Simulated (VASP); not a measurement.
Input of a VASP 6.6.1 run:

The input INCAR:

```
SYSTEM = Si
ALGO     = Normal         ! electronic algorithm
DIPOL    = 0.5 0.5 0.500
EDIFF    = 1E-6           ! SCF threshold, eV
ENCUT    = 400            ! plane-wave cutoff, eV
GGA      = PE             ! functional
GGA_COMPAT= .FALSE.      
IDIPOL   = 3            
ISIF     = 2              ! what is computed and relaxed
ISMEAR   = 0              ! smearing method
LASPH    = .TRUE.         ! aspherical terms in the spheres
LCHARG   = .FALSE.        ! write CHGCAR
LDIPOL   = .TRUE.       
LREAL    = .FALSE.        ! projectors in reciprocal space
LWAVE    = .FALSE.        ! write WAVECAR
NBANDS   = 16             ! bands
NELM     = 120            ! most SCF steps
NELMDL   = -8           
PREC     = Accurate       ! precision mode
SIGMA    = 0.03           ! smearing width, eV
```

The input KPOINTS:

```
k-points
0
G
  9 9 1
  0 0 0
```

Contents of POSCAR:

```
Si
1.0
    3.8676348919     -0.0000000290      0.0000000000
   -1.9338174208      3.3494700835      0.0000000000
    0.0000000000      0.0000000000     17.9474065657
Si
4
Direct
    0.0000000000      0.0000000000      0.3926966951
    0.6666666667      0.3333333333      0.4295348578
    0.6666666667      0.3333333333      0.5704651380
    0.3333333333      0.6666666667      0.6073033091
```

Potentials or basis: VASP PAW PBE potentials, release 64 (Si).

Command:

```sh
$ cat potpaw_PBE.64/Si/POTCAR > POTCAR
$ mpirun -np 1 vasp_std > vasp.out
```

**Question.** Predict the largest force.

**Answer.** 0.011 eV/Å.

**Question.** What does it give for the band gap on the k mesh?

**Answer.** Zero (filled and empty bands touch).

Forces on the atoms (eV/Å):
```
Si   0.000  0.000  0.011
Si   0.000  0.000 -0.001
Si   0.000  0.000  0.001
Si   0.000  0.000 -0.011
```

The PBE single point behind this (4 atoms in its input) took 70 s on one MPI rank of Intel Xeon (Emerald Rapids). The host was shared, so the time is rough.
